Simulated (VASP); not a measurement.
# Ge (P6_3/mmc) in VASP: single point with LDA

Aim: the single point of Ge with LDA.

All numbers are computed with VASP 6.6.1; they aren't measurements. Logs are shortened: lines on timing, memory, paths and dates and some standing lists are left out, and cuts for length are marked.

## Step 1: The cell of the first run

The structure is hexagonal, space group P6_3/mmc (No. 194). Conventional cell: a = 3.998 Å, b = 3.998 Å, c = 6.599 Å, α = 90.00°, β = 90.00°, γ = 120.00°. Ge (site symmetry 3m) has 4 Ge at 2.45 to 2.47 Å within 3.2 Å.

This isn't the form of Ge at room conditions, which is diamond.

## Step 2: Single point, LDA

File INCAR:

```
SYSTEM = Ge
ALGO = Normal
EDIFF = 1E-6
ENCUT = 500
GGA_COMPAT = .False.
ISIF = 2
ISMEAR = 1
LASPH = .True.
LCHARG = .True.
LELF = .True.
LREAL = .False.
LVHAR = .True.
LWAVE = .False.
NBANDS = 36
NELM = 120
PREC = Accurate
SIGMA = 0.1
```

File KPOINTS:

```
k-points
0
Gamma
  7 7 4
  0 0 0
```

File POSCAR:

```
Ge
1.0
    3.9975860000      0.0000000000      0.0000000000
   -1.9987930000      3.4620110000      0.0000000000
    0.0000000000      0.0000000000      6.5993780000
Ge
4
Direct
    0.6666666667      0.3333333333      0.0629010000
    0.3333333333      0.6666666667      0.5629010000
    0.6666666667      0.3333333333      0.4370990000
    0.3333333333      0.6666666667      0.9370990000
```

Potentials or basis: VASP PAW LDA potentials, release 64 (Ge_d).

On the command line:

```sh
$ cat potpaw_LDA.64/Ge_d/POTCAR > POTCAR
$ mpirun -np 1 vasp_std > vasp.out
```

OUTCAR:

```text
SYSTEM = Ge
   EDIFF = 1E-6
   ENCUT = 500
   ISIF = 2
   ISMEAR = 1
   LASPH = .True.
   LREAL = .False.
   NELM = 120
   PREC = Accurate

 ion  position               nearest neighbor table
   1  0.667  0.333  0.063-   4 2.45   4 2.45   4 2.45   3 2.47
   2  0.333  0.667  0.563-   3 2.45   3 2.45   3 2.45   4 2.47
   3  0.667  0.333  0.437-   2 2.45   2 2.45   2 2.45   1 2.47
   4  0.333  0.667  0.937-   1 2.45   1 2.45   1 2.45   2 2.47

  LATTYP: Found a hexagonal cell.
 ALAT       =     3.9975860000
 C/A-ratio  =     1.6508407824

  Lattice vectors:

 A1 = (   3.9975860000,   0.0000000000,   0.0000000000)
 A2 = (  -1.9987930000,   3.4620110000,   0.0000000000)
 A3 = (   0.0000000000,   0.0000000000,   6.5993780000)

Analysis of symmetry for initial positions (statically):
=====================================================================
 Subroutine PRICEL returns:
 Original cell was already a primitive cell.

 Routine SETGRP: Setting up the symmetry group for a
 hexagonal supercell.

 Subroutine GETGRP returns: Found 24 space group operations
 (whereof 12 operations were pure point group operations)
 out of a pool of 24 trial point group operations.

The static configuration has the point symmetry D_3d.
 The point group associated with its full space group is D_6h.

Analysis of symmetry for dynamics (positions and initial velocities):
=====================================================================
 Subroutine PRICEL returns:
 Original cell was already a primitive cell.

 Routine SETGRP: Setting up the symmetry group for a
 hexagonal supercell.

 Subroutine GETGRP returns: Found 24 space group operations
 (whereof 12 operations were pure point group operations)
 out of a pool of 24 trial point group operations.

The dynamic configuration has the point symmetry D_3d.
 The point group associated with its full space group is D_6h.

 Subroutine INISYM returns: Found 24 space group operations
 (whereof 12 operations are pure point group operations),
 and found     1 'primitive' translations

----------------------------------------------------------------------------------------

                                     Primitive cell

  volume of cell :      91.3333

  direct lattice vectors                    reciprocal lattice vectors
     3.997586000  0.000000000  0.000000000     0.250150966  0.144424729  0.000000000
    -1.998793000  3.462011000  0.000000000     0.000000000  0.288849458  0.000000000
     0.000000000  0.000000000  6.599378000     0.000000000  0.000000000  0.151529432

  length of vectors
     3.997586000  3.997585974  6.599378000     0.288849456  0.288849458  0.151529432

  position of ions in fractional coordinates (direct lattice)
     0.666666667  0.333333333  0.062901000
     0.333333333  0.666666667  0.562901000
     0.666666667  0.333333333  0.437099000
     0.333333333  0.666666667  0.937099000

  ion indices of the primitive-cell ions
   primitive index   ion index
                 1           1
                 2           2
                 3           3
                 4           4

----------------------------------------------------------------------------------------

 KPOINTS: k-points

Automatic generation of k-mesh.
 Grid dimensions read from file:
 generate k-points for:    7    7    4

 Generating k-lattice:

  Cartesian coordinates                     Fractional coordinates (reciprocal lattice)
     0.035735852  0.020632104  0.000000000     0.142857143  0.000000000  0.000000000
     0.000000000  0.041264208  0.000000000     0.000000000  0.142857143  0.000000000
     0.000000000  0.000000000  0.037882358     0.000000000  0.000000000  0.250000000

  Length of vectors
     0.041264208  0.041264208  0.037882358

  Shift w.r.t. Gamma in fractional coordinates (k-lattice)
     0.000000000  0.000000000  0.000000000

 Subroutine IBZKPT returns following result:
 ===========================================

 Found     24 irreducible k-points:

 Following reciprocal coordinates:
            Coordinates               Weight
  0.000000  0.000000  0.000000      1.000000
  0.142857 -0.000000  0.000000      6.000000
  0.285714 -0.000000  0.000000      6.000000
  0.428571 -0.000000  0.000000      6.000000
  0.142857  0.142857  0.000000      6.000000
  0.285714  0.142857  0.000000     12.000000
[... 16 lines left out ...]
  0.428571  0.142857  0.500000      6.000000
  0.285714  0.285714  0.500000      6.000000
   k-points           NKPTS =     24   k-points in BZ     NKDIM =     24   number of bands    NBANDS=     36
   number of dos      NEDOS =    301   number of ions     NIONS =      4
   total plane-waves  NPLWV =  43200
   dimension x,y,z NGX =    30 NGY =   30 NGZ =   48
   dimension x,y,z NGXF=    60 NGYF=   60 NGZF=   96
   ions per type =               4
   NGX,Y,Z   is equivalent  to a cutoff of  12.48, 12.48, 12.09 a.u.
   NGXF,Y,Z  is equivalent  to a cutoff of  24.95, 24.95, 24.18 a.u.
 SYSTEM =  Ge
   PREC   = accura    normal or accurate (medium, high low for compatibility)
   ISTART =      0    job   : 0-new  1-cont  2-samecut
   ICHARG =      2    charge: 1-file 2-atom 10-const
   ISPIN  =      1    spin polarized calculation?
   LNONCOLLINEAR =      F non collinear calculations
   LSORBIT =      F    spin-orbit coupling
   LASPH  =      T    aspherical Exc in radial PAW
   ENCUT  =  500.0 eV  36.75 Ry    6.06 a.u.   7.29  7.29 12.03*2*pi/ulx,y,z
   NELM   =    120;   NELMIN=  2; NELMDL= -5     # of ELM steps
   EDIFF  = 0.1E-05   stopping-criterion for ELM
   LREAL  =      F    real-space projection
   EDIFFG = 0.1E-04   stopping-criterion for IOM
   NSW    =      0    number of steps for IOM
   IBRION =     -1    ionic relax: 0-MD 1-quasi-New 2-CG
   NFREE  =      0    steps in history (QN), initial steepest desc. (CG)
   ISIF   =      2    stress and relaxation
   ISYM   =      2    0-nonsym 1-usesym 2-fastsym
   POTIM  = 0.5000    time-step for ionic-motion
   TEBEG  =    0.0;   TEEND  =   0.0 temperature during run
   PSTRESS=    0.0 pullay stress
   NELECT =      56.0000    total number of electrons
   NUPDOWN=      -1.0000    fix difference up-down
   EMIN   =  10.00;   EMAX   =-10.00  energy-range for DOS
   EFERMI =   0.00;   METHOD = LEGACY
   ISMEAR =     1;   SIGMA  =   0.10  broadening in eV -4-tet -1-fermi 0-gaus
   EFERMI_NEDOS =   21; number of points for ismear=-14 and -15
   IALGO  =     38    algorithm
   IMIX   =      4    mixing-type and parameters
     AMIX     =   0.40;   BMIX     =  1.00
     AMIX_MAG =   1.60;   BMIX_MAG =  1.00
  volume/ion in A,a.u.               =      22.83       154.09
  Fermi-wavevector in a.u.,A,eV,Ry     =   1.390788  2.628209 26.317649  1.934293
  Thomas-Fermi vector in A             =   2.514690
   LORBIT       =      0    0 simple, 1 ext, 2 COOP (PROOUT), +10 PAW based schemes
   GGA     = CA    functional components
   LHFCALC =     F    Hartree Fock is set to
   AEXX    =    0.0000 exact exchange contribution
   IVDW    =     0    specifies the selected vdW correction
   LEPSILON=     F    determine dielectric tensor
   LRPA    =     F    only Hartree local field effects (RPA)
 non-spin polarized calculation
 Methfessel and Paxton  Order N= 1 SIGMA  =   0.10
  energy-cutoff  :      500.00
  volume of cell :       91.33
 maximum number of plane-waves:      2364
 NGX is ok and might be reduce to    30

 number of electron      56.0000081 magnetization

 Free energy of the ion-electron system (eV)
  ---------------------------------------------------
  ext. energy  EPLUGINS =         0.00000000
  ---------------------------------------------------
  free energy    TOTEN  =       -20.68630441 eV

  energy without entropy =      -20.68681823  energy(sigma->0) =      -20.68647569

 E-fermi :   4.5913     XC(G=0): -10.2432

 val. band max:        4.5336431315   @ k =   0.0000   0.0000   0.0000
 cond. band min:       4.7033513642   @ k =   0.0000   0.0000   0.2500
 fundamental gap:      0.1697082327
 Fermi energy:         4.5912757935

 k-point     1 :       0.0000    0.0000    0.0000
  band No.  band energies     occupation
      1     -20.3233      2.00000
      2     -20.3233      2.00000
      3     -20.2858      2.00000
      4     -20.2852      2.00000
      5     -20.2852      2.00000
      6     -20.2728      2.00000
[... 28 lines left out ...]
     35       9.2230      0.00000
     36      10.6129      0.00000

 k-point     2 :       0.1429   -0.0000    0.0000
  band No.  band energies     occupation
      1     -20.3340      2.00000
      2     -20.3270      2.00000
      3     -20.2965      2.00000
      4     -20.2916      2.00000
      5     -20.2847      2.00000
      6     -20.2600      2.00000
[... 28 lines left out ...]
     35      10.0658      0.00000
     36      10.6591      0.00000

 k-point     3 :       0.2857   -0.0000    0.0000
  band No.  band energies     occupation
      1     -20.3427      2.00000
      2     -20.3313      2.00000
      3     -20.3121      2.00000
      4     -20.3009      2.00000
      5     -20.2778      2.00000
      6     -20.2479      2.00000
[... 28 lines left out ...]
     35      11.4414      0.00000
     36      11.6090      0.00000
[... 742 lines left out ...]
 k-point    23 :       0.4286    0.1429    0.5000
  band No.  band energies     occupation
      1     -20.3300      2.00000
      2     -20.3300      2.00000
      3     -20.3163      2.00000
      4     -20.3163      2.00000
      5     -20.2552      2.00000
      6     -20.2552      2.00000
[... 28 lines left out ...]
     35      12.5933      0.00000
     36      12.5933      0.00000

 k-point    24 :       0.2857    0.2857    0.5000
  band No.  band energies     occupation
      1     -20.3369      2.00000
      2     -20.3369      2.00000
      3     -20.3165      2.00000
      4     -20.3165      2.00000
      5     -20.2519      2.00000
      6     -20.2519      2.00000
[... 28 lines left out ...]
     35      10.7015      0.00000
     36      10.7015      0.00000

------------------------ aborting loop because EDIFF is reached ----------------------------------------

  FORCE on cell =-STRESS in cart. coord.  units (eV):
  Direction    XX          YY          ZZ          XY          YZ          ZX
  --------------------------------------------------------------------------------------
  -------------------------------------------------------------------------------------
  Total       -0.9667283     -0.9667283     -1.1418318      0.0000000      0.0000000      0.0000000
  in kB      -16.9584347    -16.9584345    -20.0301156      0.0000000      0.0000000      0.0000000
  external PRESSURE =     -17.9823283 kB  Pullay stress =       0.0000000 kB

 VOLUME and BASIS-vectors are now :
 -----------------------------------------------------------------------------
  energy-cutoff  :      500.00
  volume of cell :       91.33
      direct lattice vectors                 reciprocal lattice vectors
     3.997586000  0.000000000  0.000000000     0.250150966  0.144424729  0.000000000
    -1.998793000  3.462011000  0.000000000     0.000000000  0.288849458  0.000000000
     0.000000000  0.000000000  6.599378000     0.000000000  0.000000000  0.151529432

 POSITION                                       TOTAL-FORCE (eV/Angst)
 -----------------------------------------------------------------------------------
      1.99879      1.15400      0.41511        -0.000000     -0.000000      0.000476
     -0.00000      2.30801      3.71480         0.000000      0.000000      0.000476
      1.99879      1.15400      2.88458        -0.000000     -0.000000     -0.000476
     -0.00000      2.30801      6.18427         0.000000      0.000000     -0.000476
 -----------------------------------------------------------------------------------
    total drift:                                0.000000     -0.000000      0.000000

  FREE ENERGIE OF THE ION-ELECTRON SYSTEM (eV)
  ---------------------------------------------------
  free  energy   TOTEN  =       -20.6863044131 eV

  energy  without entropy=      -20.6868182315  energy(sigma->0) =      -20.68647569
```

Wall time 1.9 min (1 thread of Intel Xeon 8481C, shared host); peak memory 0.19 GiB.

What came out:

```yaml
Free_energy: -20.6863 eV
Pressure: -1.8 GPa
Band_gap_on_the_k_mesh: 0.17 eV (least direct gap 0.25 eV)
```

Stress tensor (GPa, compression positive):
```
-1.70  0.00  0.00
 0.00 -1.70  0.00
 0.00  0.00 -2.00
```

Levels at points of the mesh, in eV from the valence-band top:
| k point | band 24 | band 25 | band 26 | band 27 | band 28 | band 29 | band 30 | band 31 | band 32 | band 33 |
| --- | --- | --- | --- | --- | --- | --- | --- | --- | --- | --- |
| (0.00, 0.00, 0.00) | -1.32 | -1.32 | -0.03 | -0.02 | 0.00 | 0.28 | 0.28 | 2.40 | 2.40 | 2.88 |
| (0.00, 0.00, 0.50) | -4.69 | -0.69 | -0.69 | -0.69 | -0.69 | 0.74 | 0.74 | 3.50 | 3.50 | 3.50 |
